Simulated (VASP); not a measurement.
A run of VASP 6.6.1 is set up as follows.

POSCAR

```
Na
1.0
    0.0000000000      1.5295211369      1.5295211369
    1.5295211369      0.0000000000      1.5295211369
    1.5295211369      1.5295211369      0.0000000000
Na
1
Direct
    0.0000000000      0.0000000000      0.0000000000
```

Contents of INCAR.step1:

```
SYSTEM = Na
PREC     = Accurate       ! precision mode
ENCUT    = 550            ! plane-wave cutoff, eV
ISMEAR   = 0              ! smearing method
SIGMA    = 0.1            ! smearing width, eV
LREAL    = .False.        ! projectors in reciprocal space
LASPH    = .True.         ! aspherical terms in the spheres
NELM     = 120            ! most SCF steps
NBANDS   = 10             ! bands
GGA      = PE             ! functional
ALGO     = Normal         ! electronic algorithm
EDIFF    = 1E-5           ! SCF threshold, eV
LWAVE    = .True.         ! write WAVECAR
LCHARG   = .False.        ! write CHGCAR
GGA_COMPAT= .False.
```

INCAR.step2

```
SYSTEM = Na
PREC     = Accurate       ! precision mode
ENCUT    = 550            ! plane-wave cutoff, eV
EDIFF    = 1E-6           ! SCF threshold, eV
ISMEAR   = 0              ! smearing method
SIGMA    = 0.1            ! smearing width, eV
LREAL    = .False.        ! projectors in reciprocal space
LASPH    = .True.         ! aspherical terms in the spheres
NELM     = 120            ! most SCF steps
ALGO     = Normal         ! electronic algorithm
ISIF     = 2              ! what is computed and relaxed
LWAVE    = .False.        ! write WAVECAR
LCHARG   = .False.        ! write CHGCAR
METAGGA  = R2SCAN         ! meta-GGA
LMIXTAU  = .True.       
NBANDS   = 10             ! bands
ISTART   = 1            
GGA_COMPAT= .False.
```

File KPOINTS:

```
regular mesh
0
Gamma
  22 22 22
  0 0 0
```

Potentials or basis: VASP PAW PBE potentials, release 64 (Na_pv).

The run is started by

```sh
$ cat potpaw_PBE.64/Na_pv/POTCAR > POTCAR
$ cp INCAR.step1 INCAR
$ mpirun -np 1 vasp_std > vasp.out
$ cp INCAR.step2 INCAR
$ mpirun -np 1 vasp_std > vasp.out
```

(1) Estimate the pressure.

(2) Predict the band gap on the k mesh.

## Answers

(1) 299.1 GPa.

(2) zero (an odd number of electrons rules out a gap without spin polarisation).

Caveat: the cell stands under pressure; the PAW data sets were made with another functional, which shifts forces and pressure a little.

Run time: the r2SCAN single point behind this took 2.1 min (wall time) on one MPI rank of Intel Xeon 8481C. The host was shared with other jobs.
